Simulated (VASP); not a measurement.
# ErAlS2 (P6/mmm) in VASP: a series of runs

The runs below take ErAlS2 through single point, relaxation of cell and atoms, with PBE.

Program: VASP 6.6.1. These are calculated values, not measurements. Logs are shortened: lines on timing, memory, paths and dates and some standing lists are left out, and cuts for length are marked.

## 1. The cell of the first run

It takes space group P6/mmm (No. 191, hexagonal). Conventional cell: a = 3.929 Å, b = 3.929 Å, c = 9.251 Å, α = 90.00°, β = 90.00°, γ = 120.00°. Er (site symmetry 6/mmm) has 2 S at 2.54 Å within 3.4 Å. Within 2.8 Å of Al (site symmetry 6/mmm) lie 2 S at 2.09 Å. Within 2.8 Å of S (site symmetry 6mm) lie 1 Al at 2.09 Å and 1 Er at 2.54 Å.

## 2. Single point, PBE

Input file INCAR:

```
SYSTEM = ErAlS2
PREC = Accurate
ENCUT = 500
EDIFF = 1E-6
ISMEAR = 0
SIGMA = 0.1
LREAL = .False.
LASPH = .True.
NELM = 200
ALGO = Normal
ISIF = 2
LWAVE = .False.
LCHARG = .False.
GGA = PE
NBANDS = 20
GGA_COMPAT = .False.
LMAXMIX = 6
```

Input file KPOINTS:

```
regular mesh
0
Gamma
  12 12 6
  0 0 0
```

Input file POSCAR:

```
ErAlS2
1.0
    3.9289879393      0.0000000000      0.0000000000
   -1.9644939696      3.4026033666      0.0000000000
    0.0000000000      0.0000000000      9.2513424658
Er Al S
1 1 2
Direct
    0.0000000000      0.0000000000      0.5000000000
    0.0000000000      0.0000000000      0.0000000000
    0.0000000000      0.0000000000      0.2254748790
    0.0000000000      0.0000000000      0.7745251210
```

Potentials or basis: VASP PAW PBE potentials, release 64 (Er_3, Al, S), 4f in core.

Started as:

```
$ cat potpaw_PBE.64/Er_3/POTCAR potpaw_PBE.64/Al/POTCAR potpaw_PBE.64/S/POTCAR > POTCAR
$ mpirun -np 1 vasp_std > vasp.out
```

OUTCAR:

```text
SYSTEM = ErAlS2
   PREC = Accurate
   ENCUT = 500
   EDIFF = 1E-6
   ISMEAR = 0
   LREAL = .False.
   LASPH = .True.
   NELM = 200
   ISIF = 2
   GGA = PE

 ion  position               nearest neighbor table
   1  0.000  0.000  0.500-   3 2.54   4 2.54
   2  0.000  0.000  0.000-   3 2.09   4 2.09
   3  0.000  0.000  0.225-   2 2.09   1 2.54
   4  0.000  0.000  0.775-   2 2.09   1 2.54

  LATTYP: Found a hexagonal cell.
 ALAT       =     3.9289879393
 C/A-ratio  =     2.3546375323

  Lattice vectors:

 A1 = (   3.9289879393,   0.0000000000,   0.0000000000)
 A2 = (  -1.9644939696,   3.4026033666,   0.0000000000)
 A3 = (   0.0000000000,   0.0000000000,   9.2513424658)

Analysis of symmetry for initial positions (statically):
=====================================================================
 Subroutine PRICEL returns:
 Original cell was already a primitive cell.

 Routine SETGRP: Setting up the symmetry group for a
 hexagonal supercell.

 Subroutine GETGRP returns: Found 24 space group operations
 (whereof 24 operations were pure point group operations)
 out of a pool of 24 trial point group operations.

The static configuration has the point symmetry D_6h.

Analysis of symmetry for dynamics (positions and initial velocities):
=====================================================================
 Subroutine PRICEL returns:
 Original cell was already a primitive cell.

 Routine SETGRP: Setting up the symmetry group for a
 hexagonal supercell.

 Subroutine GETGRP returns: Found 24 space group operations
 (whereof 24 operations were pure point group operations)
 out of a pool of 24 trial point group operations.

The dynamic configuration has the point symmetry D_6h.

 Subroutine INISYM returns: Found 24 space group operations
 (whereof 24 operations are pure point group operations),
 and found     1 'primitive' translations

----------------------------------------------------------------------------------------

                                     Primitive cell

  volume of cell :     123.6792

  direct lattice vectors                    reciprocal lattice vectors
     3.928987939  0.000000000  0.000000000     0.254518470  0.146946307  0.000000000
    -1.964493970  3.402603367  0.000000000     0.000000000  0.293892615  0.000000000
[... 87 lines left out ...]
   ENCUT  =  500.0 eV  36.75 Ry    6.06 a.u.   7.16  7.16 16.87*2*pi/ulx,y,z
   NELM   =    200;   NELMIN=  2; NELMDL= -5     # of ELM steps
   EDIFF  = 0.1E-05   stopping-criterion for ELM
   LREAL  =      F    real-space projection
   EDIFFG = 0.1E-04   stopping-criterion for IOM
   NSW    =      0    number of steps for IOM
   IBRION =     -1    ionic relax: 0-MD 1-quasi-New 2-CG
   NFREE  =      0    steps in history (QN), initial steepest desc. (CG)
   ISIF   =      2    stress and relaxation
   ISYM   =      2    0-nonsym 1-usesym 2-fastsym
   POTIM  = 0.5000    time-step for ionic-motion
   TEBEG  =    0.0;   TEEND  =   0.0 temperature during run
   PSTRESS=    0.0 pullay stress
   NELECT =      24.0000    total number of electrons
   NUPDOWN=      -1.0000    fix difference up-down
   EMIN   =  10.00;   EMAX   =-10.00  energy-range for DOS
   EFERMI =   0.00;   METHOD = LEGACY
   ISMEAR =     0;   SIGMA  =   0.10  broadening in eV -4-tet -1-fermi 0-gaus
   EFERMI_NEDOS =   21; number of points for ismear=-14 and -15
   IALGO  =     38    algorithm
   IMIX   =      4    mixing-type and parameters
     AMIX     =   0.40;   BMIX     =  1.00
     AMIX_MAG =   1.60;   BMIX_MAG =  1.00
  volume/ion in A,a.u.               =      30.92       208.66
  Fermi-wavevector in a.u.,A,eV,Ry     =   0.947792  1.791067 12.222242  0.898309
  Thomas-Fermi vector in A             =   2.075919
   LORBIT       =      0    0 simple, 1 ext, 2 COOP (PROOUT), +10 PAW based schemes
   GGA     = PE    functional components
   LHFCALC =     F    Hartree Fock is set to
   AEXX    =    0.0000 exact exchange contribution
   IVDW    =     0    specifies the selected vdW correction
   LEPSILON=     F    determine dielectric tensor
   LRPA    =     F    only Hartree local field effects (RPA)
 non-spin polarized calculation
 Gauss-broadening in eV      SIGMA  =   0.10
  energy-cutoff  :      500.00
  volume of cell :      123.68
 maximum number of plane-waves:      3180
 NGX is ok and might be reduce to    30
   NGX = 15   NGY = 15   NGZ = 33

 number of electron      23.9999996 magnetization

 Free energy of the ion-electron system (eV)
  ---------------------------------------------------
  ext. energy  EPLUGINS =         0.00000000
  ---------------------------------------------------
  free energy    TOTEN  =       -17.15919589 eV

  energy without entropy =      -17.14283287  energy(sigma->0) =      -17.15101438

 E-fermi :   2.2595     XC(G=0):  -8.1864

 val. band max:        2.2553071037   @ k =   0.2500   0.2500   0.0000
 cond. band min:       2.2689111936   @ k =   0.0000   0.0000   0.5000
 fundamental gap:      0.0136040899
 Fermi energy:         2.2595254620

 k-point     1 :       0.0000    0.0000    0.0000
  band No.  band energies     occupation
      1     -23.1846      2.00000
      2     -23.0895      2.00000
      3     -23.0895      2.00000
      4     -11.0306      2.00000
      5     -10.4679      2.00000
      6      -4.5272      2.00000
[... 541 lines left out ...]
     19       6.7136      0.00000
     20       7.1367      0.00000

 [... further k-points ...]

------------------------ aborting loop because EDIFF is reached ----------------------------------------

  FORCE on cell =-STRESS in cart. coord.  units (eV):
  Direction    XX          YY          ZZ          XY          YZ          ZX
  --------------------------------------------------------------------------------------
  -------------------------------------------------------------------------------------
  Total       -0.0128502     -0.0128502      0.0706390     -0.0000000      0.0000000      0.0000000
  in kB       -0.1664651     -0.1664651      0.9150790     -0.0000000      0.0000000      0.0000000
  external PRESSURE =       0.1940496 kB  Pullay stress =       0.0000000 kB

 VOLUME and BASIS-vectors are now :
 -----------------------------------------------------------------------------
  energy-cutoff  :      500.00
  volume of cell :      123.68
      direct lattice vectors                 reciprocal lattice vectors
     3.928987939  0.000000000  0.000000000     0.254518470  0.146946307  0.000000000
    -1.964493970  3.402603367  0.000000000     0.000000000  0.293892615  0.000000000
     0.000000000  0.000000000  9.251342466     0.000000000  0.000000000  0.108092420

 POSITION                                       TOTAL-FORCE (eV/Angst)
 -----------------------------------------------------------------------------------
      0.00000      0.00000      4.62567        -0.000000      0.000000      0.000000
      0.00000      0.00000      0.00000        -0.000000      0.000000      0.000000
      0.00000      0.00000      2.08595        -0.000000     -0.000000     -0.082006
      0.00000      0.00000      7.16540         0.000000      0.000000      0.082006
 -----------------------------------------------------------------------------------
    total drift:                               -0.000000      0.000000      0.000000

  FREE ENERGIE OF THE ION-ELECTRON SYSTEM (eV)
  ---------------------------------------------------
  free  energy   TOTEN  =       -17.1591958871 eV

  energy  without entropy=      -17.1428328722  energy(sigma->0) =      -17.15101438
```

Wall time 1.7 min (1 thread of AMD EPYC 9R45 (Zen 5), shared host); peak memory 0.33 GiB.

Results:

```yaml
Free_energy: -17.1592 eV
Pressure: 0.0 GPa
Largest_force: 0.082 eV/Å
Band_gap_on_the_k_mesh: zero (bands 12 and 13 overlap by 0.99 eV)
```

Forces in eV/Å, atoms in the order of the input:
```
Er   0.000  0.000  0.000
Al   0.000  0.000  0.000
S    0.000  0.000 -0.082
S    0.000  0.000  0.082
```

Levels at points of the mesh, in eV from the Fermi level:
```
           k point  band 8  band 9  band 10  band 11  band 12  band 13  band 14  band 15  band 16  band 17
(0.00, 0.00, 0.00)   -2.50   -1.46    -1.46    -1.46    -1.46    -0.47     1.93     1.93     3.62     3.62
(0.50, 0.00, 0.00)   -3.72   -3.47    -1.97    -1.90    -0.47     0.17     1.08     1.63     2.69     3.21
(0.00, 0.00, 0.50)   -2.26   -1.67    -1.67    -1.21    -1.21     0.01     1.93     1.93     3.13     3.13
(0.50, 0.00, 0.50)   -4.04   -3.26    -2.17    -1.64    -0.43    -0.25     1.83     1.89     2.45     3.15
```

Caveat: spin-orbit coupling is left out, which moves the levels of the heavy elements; the 4f electrons are frozen in the core, so they carry no moment and show no levels; the run has no spin polarisation. Spin polarisation is off, so any magnetic state and its effect on volume and gap are missing.

## 3. Relaxation of cell and atoms, PBE

This run uses another cell than the first one, of 30.49 Å³/atom.

Input file INCAR:

```
  PREC = Accurate
  ENCUT = 500
  EDIFF = 1E-7
  ISMEAR = 0
  SIGMA = 0.1
  LREAL = False
  LASPH = True
  NELM = 200
  ALGO = Normal
  ISIF = 3
  LWAVE = False
  LCHARG = False
  GGA = PE
  IBRION = 2
  NSW = 100
  EDIFFG = -0.01
  GGA_COMPAT = False
  NELMIN = 4
  LMAXMIX = 6
```

Input file KPOINTS:

```
Automatic mesh
0
Gamma
  12 12 6
```

Input file POSCAR:

```
ErAlS2
1.0
    3.9043874234      0.0000000000      0.0000000000
   -1.9521937117      3.3812986949      0.0000000000
    0.0000000000      0.0000000000      9.2395760339
Er Al S
1 1 2
Direct
    0.0000000000      0.0000000000      0.5000000000
    0.0000000000      0.0000000000      0.0000000000
    0.0000000000      0.0000000000      0.2261469516
    0.0000000000      0.0000000000      0.7738530484
```

Potentials or basis: VASP PAW PBE potentials, release 64 (Er_3, Al, S), 4f in core.

Started as:

```
$ cat potpaw_PBE.64/Er_3/POTCAR potpaw_PBE.64/Al/POTCAR potpaw_PBE.64/S/POTCAR > POTCAR
$ mpirun -np 1 vasp_std > vasp.out
```

OUTCAR:

```text
PREC = Accurate
   ENCUT = 500
   EDIFF = 1E-7
   ISMEAR = 0
   LREAL = False
   LASPH = True
   NELM = 200
   ISIF = 3
   GGA = PE
   IBRION = 2
   NSW = 100
   EDIFFG = -0.01
   NELMIN = 4

 ion  position               nearest neighbor table
   1  0.000  0.000  0.500-   3 2.53   4 2.53
   2  0.000  0.000  0.000-   3 2.09   4 2.09
   3  0.000  0.000  0.226-   2 2.09   1 2.53
   4  0.000  0.000  0.774-   2 2.09   1 2.53

  LATTYP: Found a hexagonal cell.
 ALAT       =     3.9043874234
 C/A-ratio  =     2.3664598391

  Lattice vectors:

 A1 = (   3.9043874234,   0.0000000000,   0.0000000000)
 A2 = (  -1.9521937117,   3.3812986949,   0.0000000000)
 A3 = (   0.0000000000,   0.0000000000,   9.2395760339)

Analysis of symmetry for initial positions (statically):
=====================================================================
 Subroutine PRICEL returns:
 Original cell was already a primitive cell.

 Routine SETGRP: Setting up the symmetry group for a
 hexagonal supercell.

 Subroutine GETGRP returns: Found 24 space group operations
 (whereof 24 operations were pure point group operations)
 out of a pool of 24 trial point group operations.

The static configuration has the point symmetry D_6h.

Analysis of symmetry for dynamics (positions and initial velocities):
=====================================================================
 Subroutine PRICEL returns:
 Original cell was already a primitive cell.

 Routine SETGRP: Setting up the symmetry group for a
 hexagonal supercell.

 Subroutine GETGRP returns: Found 24 space group operations
 (whereof 24 operations were pure point group operations)
 out of a pool of 24 trial point group operations.

The dynamic configuration has the point symmetry D_6h.

 Subroutine INISYM returns: Found 24 space group operations
 (whereof 24 operations are pure point group operations),
[... 127 lines left out ...]
   AEXX    =    0.0000 exact exchange contribution
   IVDW    =     0    specifies the selected vdW correction
   LEPSILON=     F    determine dielectric tensor
   LRPA    =     F    only Hartree local field effects (RPA)
 conjugate gradient relaxation of ions
 non-spin polarized calculation
 Gauss-broadening in eV      SIGMA  =   0.10
  energy-cutoff  :      500.00
  volume of cell :      121.98
 maximum number of plane-waves:      3126
   NGX = 15   NGY = 15   NGZ = 33

--------------------------------------- Ionic step        1  -------------------------------------------

 number of electron      23.9999996 magnetization

 Free energy of the ion-electron system (eV)
  ---------------------------------------------------
  ext. energy  EPLUGINS =         0.00000000
  ---------------------------------------------------
  free energy    TOTEN  =       -17.15629252 eV

  energy without entropy =      -17.13999490  energy(sigma->0) =      -17.14814371

------------------------ aborting loop because EDIFF is reached ----------------------------------------

  FORCE on cell =-STRESS in cart. coord.  units (eV):
  Direction    XX          YY          ZZ          XY          YZ          ZX
  --------------------------------------------------------------------------------------
  -------------------------------------------------------------------------------------
  Total        0.1576023      0.1576023      0.1621928      0.0000000     -0.0000000      0.0000000
  in kB        2.0700685      2.0700685      2.1303627      0.0000000     -0.0000000      0.0000000
  external PRESSURE =       2.0901666 kB  Pullay stress =       0.0000000 kB
[... 215 lines left out ...]
--------------------------------------- Ionic step        7  -------------------------------------------

 number of electron      23.9999998 magnetization

 Free energy of the ion-electron system (eV)
  ---------------------------------------------------
  ext. energy  EPLUGINS =         0.00000000
  ---------------------------------------------------
  free energy    TOTEN  =       -17.15940870 eV

  energy without entropy =      -17.14313118  energy(sigma->0) =      -17.15126994

 E-fermi :   2.2664     XC(G=0):  -8.1870

 val. band max:        2.2582652519   @ k =   0.2500   0.2500   0.0000
 cond. band min:       2.2744282803   @ k =   0.0000   0.0000   0.5000
 fundamental gap:      0.0161630285
 Fermi energy:         2.2663598585

 k-point     1 :       0.0000    0.0000    0.0000
  band No.  band energies     occupation
      1     -23.1924      2.00000
      2     -23.0969      2.00000
      3     -23.0969      2.00000
      4     -11.0322      2.00000
      5     -10.4729      2.00000
      6      -4.5217      2.00000
[... 433 lines left out ...]
      3     -23.1215      2.00000
      4     -10.7283      2.00000
      5     -10.2741      2.00000
      6      -3.8708      2.00000
[... 8 lines left out ...]
     15       3.9412      0.00000
     16       5.1255      0.00000

 [... further k-points ...]

------------------------ aborting loop because EDIFF is reached ----------------------------------------

  FORCE on cell =-STRESS in cart. coord.  units (eV):
  Direction    XX          YY          ZZ          XY          YZ          ZX
  --------------------------------------------------------------------------------------
  -------------------------------------------------------------------------------------
  Total        0.0013292      0.0013292      0.0065859      0.0000000      0.0000000      0.0000000
  in kB        0.0172198      0.0172198      0.0853230      0.0000000      0.0000000      0.0000000
  external PRESSURE =       0.0399208 kB  Pullay stress =       0.0000000 kB
[... 19 lines left out ...]
  FREE ENERGIE OF THE ION-ELECTRON SYSTEM (eV)
  ---------------------------------------------------
  free  energy   TOTEN  =       -17.1594087014 eV

  energy  without entropy=      -17.1431311769  energy(sigma->0) =      -17.15126994

 reached required accuracy - stopping structural energy minimisation
```

OSZICAR:

```text
N       E                     dE             d eps       ncg     rms          rms(c)
DAV:   1     0.102954279494E+03    0.10295E+03   -0.10053E+04  3632   0.124E+03
[... 66 lines left out ...]
DAV:   1    -0.171604428442E+02   -0.10903E-02   -0.22287E-02  3616   0.108E+00    0.174E-01
DAV:   2    -0.171595938080E+02    0.84904E-03   -0.20733E-03  3536   0.304E-01    0.668E-02
DAV:   3    -0.171594409864E+02    0.15282E-03   -0.42231E-04  4288   0.209E-01    0.351E-02
DAV:   4    -0.171594196785E+02    0.21308E-04   -0.43312E-05  3832   0.583E-02    0.253E-02
DAV:   5    -0.171594115429E+02    0.81357E-05   -0.15072E-05  4392   0.513E-02    0.176E-02
DAV:   6    -0.171594091269E+02    0.24159E-05   -0.47833E-06  4232   0.282E-02    0.535E-03
DAV:   7    -0.171594086879E+02    0.43902E-06   -0.26165E-07  2464   0.426E-03    0.855E-04
DAV:   8    -0.171594087014E+02   -0.13522E-07   -0.30875E-08  1384   0.284E-03
   7 F= -.17159409E+02 E0= -.17151270E+02  d E =-.208993E-03
```

It took 5.1 min on 1 thread of AMD EPYC 9R45 (Zen 5), shared host; peak memory 0.32 GiB.

What came out:

* Free energy: -17.1594 eV
* Relaxed volume: 30.92 Å³/atom
* Relaxed cell: a = 3.927 Å, b = 3.927 Å, c = 9.259 Å, α = 90.00°, β = 90.00°, γ = 120.00°
* Space group after relaxing (to 0.1 Å): P6/mmm (No. 191)
* Energy gained by relaxing: 0.8 meV/atom
* Ionic steps: 7
* Pressure after relaxing: 0.0 GPa
* Band gap on the k mesh: zero (bands 12 and 13 overlap by 0.98 eV)

Forces on the atoms (eV/Å):
```
Er   0.000  0.000  0.000
Al   0.000  0.000  0.000
S    0.000  0.000 -0.002
S    0.000  0.000  0.002
```

Step by step:
```csv
step,energy change (eV),largest force (eV/Å),pressure (GPa),volume (Å³)
1,0.0000,0.1761,0.21,121.98
2,-0.0025,0.0549,0.06,122.68
3,-0.0028,0.0003,-0.01,123.01
4,-0.0025,0.0710,0.24,123.12
5,-0.0029,0.0270,0.08,123.05
6,-0.0031,0.0127,0.04,123.35
7,-0.0031,0.0023,0.00,123.67
```

Final structure:
```yaml
crystal:
  lattice:
    - [3.92723, 0.00000, 0.00000]
    - [-1.96361, 3.40108, 0.00000]
    - [0.00000, 0.00000, 9.25888]
  atoms:
    - { symbol: Er, position: [0.00000, 0.00000, 0.50000] }
    - { symbol: Al, position: [0.00000, 0.00000, 0.00000] }
    - { symbol: S, position: [0.00000, 0.00000, 0.22490] }
    - { symbol: S, position: [0.00000, 0.00000, 0.77510] }
```

Caveat: spin-orbit coupling is left out, which moves the levels of the heavy elements; the 4f electrons are frozen in the core, so they carry no moment and show no levels; the run has no spin polarisation. Spin polarisation is off, so any magnetic state and its effect on volume and gap are missing.
